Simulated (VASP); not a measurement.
Wanted: the native input for a VASP 6.6.1 run.

- Task: single point
- Functional: PBE
- Potentials or basis: VASP PAW PBE potentials, release 64 (Ca_sv, O)
- Cutoff: 600 eV
- k mesh: 6 × 6 × 6
- Occupations: gaussian, width 0.1 eV
- Spin: no spin polarisation
- Dipole correction: no
- Further INCAR settings: ALGO = Normal; EDIFF = 1e-06; NBANDS = 22

The structure of CaO3 lies in POSCAR:

```
CaO3
1.0
    3.9741453900      0.0000000000      0.0000000000
   -1.9870726900      3.4417108600      0.0000000000
    0.0000000000      0.0000000000      3.5855381400
Ca O
1 3
Direct
    0.0000000000      0.0000000000      0.0000000000
    0.5000000000      0.0000000000      0.0000000000
    0.0000000000      0.5000000000      0.0000000000
    0.5000000000      0.5000000000      0.0000000000
```

The cell was generated, and may not be a known phase.

One way to write it, as run:

INCAR

```
PREC     = Accurate       # precision mode
ENCUT    = 600            # plane-wave cutoff, eV
EDIFF    = 1E-6           # SCF threshold, eV
ISMEAR   = 0              # smearing method
SIGMA    = 0.1            # smearing width, eV
LREAL    = F              # projectors in reciprocal space
LASPH    = T              # aspherical terms in the spheres
NELM     = 120            # most SCF steps
ALGO     = Normal         # electronic algorithm
ISIF     = 2              # what is computed and relaxed
LWAVE    = F              # write WAVECAR
LCHARG   = F              # write CHGCAR
GGA      = PE             # functional
NBANDS   = 22             # bands
GGA_COMPAT= F
```

KPOINTS

```
regular mesh
0
Gamma
  6 6 6
```

Potentials or basis: VASP PAW PBE potentials, release 64 (Ca_sv, O).

Launch:

```sh
$ cat potpaw_PBE.64/Ca_sv/POTCAR potpaw_PBE.64/O/POTCAR > POTCAR
$ mpirun -np 1 vasp_std > vasp.out
```

It gave:

```yaml
Pressure: 48.6 GPa
Band_gap_on_the_k_mesh: zero (bands 14 and 15 overlap by 1.64 eV)
```

Caveat: the stress differs along the axes, from 4 to 71 GPa.

Run time: 24 s on 1 thread of Intel Xeon 8481C, on a shared host, peak memory 0.19 GiB.
